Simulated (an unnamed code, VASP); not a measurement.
## Mo: VASP beside the unnamed code

File POSCAR:

```
Mo
1.0
    3.0090614369      0.0000000000      0.0000000000
   -1.5045307185      2.6059236459      0.0000000000
    0.0000000000      0.0000000000      2.5551807000
Mo
1
Direct
    0.0000000000      0.0000000000      0.5000000000
```

Contents of INCAR.step1:

```
ALGO = Normal
EDIFF = 1E-4
ENCUT = 520
GGA = PE
ISMEAR = 0
LASPH = T
LCHARG = F
LREAL = F
LWAVE = T
NBANDS = 13
NELM = 60
PREC = Accurate
SIGMA = 0.15
```

Contents of INCAR.step2:

```
ALGO = Normal
EDIFF = 1E-6
ENCUT = 520
ISIF = 2
ISMEAR = 0
ISTART = 1
LASPH = T
LCHARG = T
LELF = T
LMIXTAU = T
LREAL = F
LVHAR = T
LWAVE = F
METAGGA = R2SCAN
NBANDS = 13
NELM = 60
PREC = Accurate
SIGMA = 0.15
```

The input KPOINTS:

```
k-points
0
Gamma
  18 18 18
```

Input for the unnamed code:

```yaml
crystal:
  lattice:
    - [3.0090614369, 0.0, 0.0]
    - [-1.5045307185, 2.6059236459, 0.0]
    - [0.0, 0.0, 2.5551807]
  atoms:
    - { symbol: Mo, position: [0.0, 0.0, 0.5] }
basis:
  ecutwfc: 500
kpoints:
  mp_grid: { grid: [18, 18, 18] }
hamiltonian:
  xc: r2scan
scf:
  occupations: { method: gaussian, width: 0.15 }
output:
  forces: true
  stress: true
  eigenvalues: true
```

Change from the starting cell: strain +0.1000 x Voigt [1, 1, 0, 0, 0, 0], atoms carried along.

Alike in both runs: task single point; functional r2SCAN; k mesh 18 × 18 × 18; occupations gaussian, width 0.15 eV; no spin polarisation.

|  | VASP | unnamed code |
| --- | --- | --- |
| version | VASP 6.6.1 | unnamed code |
| potentials or method | VASP PAW PBE potentials, release 64 (Mo_sv) | scalar-relativistic, plane waves, PAW |
| plane-wave cutoff (eV) | 520 | 500 |
| valence electrons in the cell | 14 | 14 |

The unnamed code gave:

| Quantity | Value |
| --- | --- |
| gap on the k mesh at the Fermi level (eV) | none |
| pressure (GPa) | -27.1 |
| traceless stress, the component that is largest in VASP (GPa) | 4.17 |

Question: What did VASP give for the same quantities?

Answer: gap on the k mesh at the Fermi level (eV): none; pressure (GPa): -26.6; traceless stress, the component that is largest in VASP (GPa): 4.54.

VASP's potentials were made for PBE, not for r2SCAN. A gap of «none» marks a metal or a gap that the smearing closes.

Run times:

- unnamed code: 11 s of wall time on 1 thread of an AMD EPYC 7R43 (Zen 3), started by `dft run input.yaml --threads 1 --pin off --max-ram 2560MiB --backend cpu --events-out ev --progress --plain --runs-dir out`.

Each run was timed once on a shared host, so it is rough. A run may also have computed things that aren't shown. The unnamed code was a development build.
